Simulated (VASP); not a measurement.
Input of a VASP 6.6.1 run:

INCAR

```
SYSTEM = In2SbAs
PREC     = Accurate       ! precision mode
ENCUT    = 520            ! plane-wave cutoff, eV
EDIFF    = 1E-6           ! SCF threshold, eV
ISMEAR   = -1             ! smearing method
SIGMA    = 0.069          ! smearing width, eV
LREAL    = Auto         
LASPH    = .True.         ! aspherical terms in the spheres
NELM     = 100            ! most SCF steps
ALGO     = Normal         ! electronic algorithm
ISIF     = 2              ! what is computed and relaxed
LWAVE    = .False.        ! write WAVECAR
LCHARG   = .True.         ! write CHGCAR
GGA      = PE             ! functional
LELF     = .True.         ! ELF
LVHAR    = .True.       
NBANDS   = 86             ! bands
```

KPOINTS

```
regular mesh
0
Gamma
  3 3 2
  0 0 0
```

The input POSCAR:

```
In2SbAs
1.0
    8.9403822642     -0.0000000001      0.0000000000
   -4.4701911321      7.7425981604      0.0000000000
    0.0000000000      0.0000000000      7.3600104855
As Sb In
4 4 8
Direct
    0.3357064266      0.1720214549      0.0047518954
    0.3302334967      0.6679545926     -0.0086925148
    0.8389630017      0.1730344223     -0.0054778455
    0.8327233799      0.6625782320      0.0003115485
    0.1600907945      0.3300509657      0.4946604366
    0.1619266789      0.8358616663      0.4952052728
    0.6606812322      0.3328024969      0.4987256482
    0.6690693170      0.8353641589      0.5056412633
    0.3425327955      0.1679753970      0.6404490876
    0.1665048304      0.3335423002      0.1101393811
    0.3326137086      0.6680606294      0.6438270719
    0.1690722184      0.8332941819      0.1125938613
    0.8284022899      0.1595131214      0.6406678373
    0.6664957502      0.3292601459      0.1072032440
    0.8317721151      0.6680847815      0.6421103624
    0.6756736915      0.8342064080      0.1116378844
```

Potentials or basis: VASP PAW PBE potentials, release 64 (As, Sb, In_d).

Run with:

```bash
$ cat potpaw_PBE.64/As/POTCAR potpaw_PBE.64/Sb/POTCAR potpaw_PBE.64/In_d/POTCAR > POTCAR
$ mpirun -np 1 vasp_std > vasp.out
```

Problem. What does it give for the band gap on the k mesh?

Solution. 0.09 eV.

Problem. Predict the pressure.

Solution. 1.9 GPa.

Problem. Predict the largest force.

Solution. 1.019 eV/Å.

Forces in eV/Å, atoms in the order of the input:
```
As   0.016 -0.345 -0.242
As   0.443  0.044  0.917
As  -0.021 -0.422  0.387
As   0.173  0.114  0.142
Sb   0.363  0.159  0.185
Sb   0.344 -0.124  0.116
Sb   0.839  0.292 -0.421
Sb  -0.327 -0.465 -0.659
In  -0.957 -0.156  0.268
In  -0.015  0.284  0.041
In  -0.219 -0.145 -0.789
In  -0.153  0.099 -0.155
In  -0.178  0.686 -0.147
In  -0.030  0.111  0.264
In   0.166 -0.218  0.031
In  -0.443  0.086  0.062
```

Caveat: the k points lie up to 0.43 Å⁻¹ apart; spin-orbit coupling is left out, which moves the levels of the heavy elements; forces of over 1 eV/Å act on the atoms, so gaps and moduli don't describe the material at rest. A k mesh can miss the band edges.

Timing: the PBE single point behind this (16 atoms in its input) took 9.6 min (wall time) on one MPI rank of AMD EPYC 9R45 (Zen 5). The host was shared with other jobs.
